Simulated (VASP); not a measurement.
Write the native input for VASP 6.6.1 that does the following.

| Property | Result |
| --- | --- |
| Task | single point |
| Functional | HSE06 |
| Potentials or basis | VASP PAW PBE potentials, release 64 (Hg, Te) |
| Cutoff | 400 eV |
| k mesh | 4 × 4 × 4 |
| Occupations | fermi-dirac, width 0.02 eV |
| Spin | no spin polarisation |
| Dipole correction | no |
| Grid for exact exchange (PRECFOCK) | Normal |
| Further INCAR settings | ALGO = Normal; EDIFF = 1e-06; NBANDS = 16 |
| Share of exact exchange | 0.25 |
| Screening parameter | 0.2079 1/Å |

HgTe:

```xyz
2
Lattice="0.0000 3.2892 3.2892 3.2892 0.0000 3.2892 3.2892 3.2892 0.0000" Properties=species:S:1:pos:R:3 pbc="T T T"
Hg    0.0000    0.0000    0.0000
Te    1.6446    1.6446    1.6446
```

The input as run:

POSCAR

```
HgTe
1.0
    0.0000000000      3.2891578878      3.2891578878
    3.2891578878      0.0000000000      3.2891578878
    3.2891578878      3.2891578878      0.0000000000
Hg Te
1 1
Direct
    0.0000000000      0.0000000000      0.0000000000
    0.2500000000      0.2500000000      0.2500000000
```

INCAR.step1

```
SYSTEM = HgTe
PREC     = Accurate       ! precision mode
ENCUT    = 400            ! plane-wave cutoff, eV
EDIFF    = 1E-5           ! SCF threshold, eV
ISMEAR   = -1             ! smearing method
SIGMA    = 0.02           ! smearing width, eV
LREAL    = .False.        ! projectors in reciprocal space
LASPH    = .True.         ! aspherical terms in the spheres
NELM     = 120            ! most SCF steps
ALGO     = Normal         ! electronic algorithm
ISIF     = 2              ! what is computed and relaxed
LWAVE    = .True.         ! write WAVECAR
LCHARG   = .False.        ! write CHGCAR
GGA      = PE             ! functional
NBANDS   = 16             ! bands
GGA_COMPAT= .False.
```

INCAR.step2

```
SYSTEM = HgTe
PREC     = Accurate       ! precision mode
ENCUT    = 400            ! plane-wave cutoff, eV
EDIFF    = 1E-6           ! SCF threshold, eV
ISMEAR   = -1             ! smearing method
SIGMA    = 0.02           ! smearing width, eV
LREAL    = .False.        ! projectors in reciprocal space
LASPH    = .True.         ! aspherical terms in the spheres
NELM     = 120            ! most SCF steps
ALGO     = Normal         ! electronic algorithm
ISIF     = 2              ! what is computed and relaxed
LWAVE    = .False.        ! write WAVECAR
LCHARG   = .False.        ! write CHGCAR
GGA      = PE             ! functional
LHFCALC  = .True.         ! exact exchange
HFSCREEN = 0.2079         ! screening, 1/A
PRECFOCK = Normal       
ISTART   = 1            
NBANDS   = 16             ! bands
GGA_COMPAT= .False.
```

KPOINTS

```
Automatic mesh
0
Gamma
  4 4 4
  0 0 0
```

Potentials or basis: VASP PAW PBE potentials, release 64 (Hg, Te).

Launch:

```console
$ cat potpaw_PBE.64/Hg/POTCAR potpaw_PBE.64/Te/POTCAR > POTCAR
$ cp INCAR.step1 INCAR
$ mpirun -np 1 vasp_std > vasp.out
$ cp INCAR.step2 INCAR
$ mpirun -np 1 vasp_std > vasp.out
```

Results of the run:

| Property | Result |
| --- | --- |
| Pressure | 0.1 GPa |
| Band gap on the k mesh | zero (filled and empty bands touch) |

Caveat: the k points lie up to 0.41 Å⁻¹ apart; the PAW data sets were made with another functional, which shifts forces and pressure a little; spin-orbit coupling is left out, which moves the levels of the heavy elements.

Run time: 6.9 min on 1 thread of Intel(R) Xeon(R) Processor (Emerald Rapids), on a shared host, peak memory 0.27 GiB.
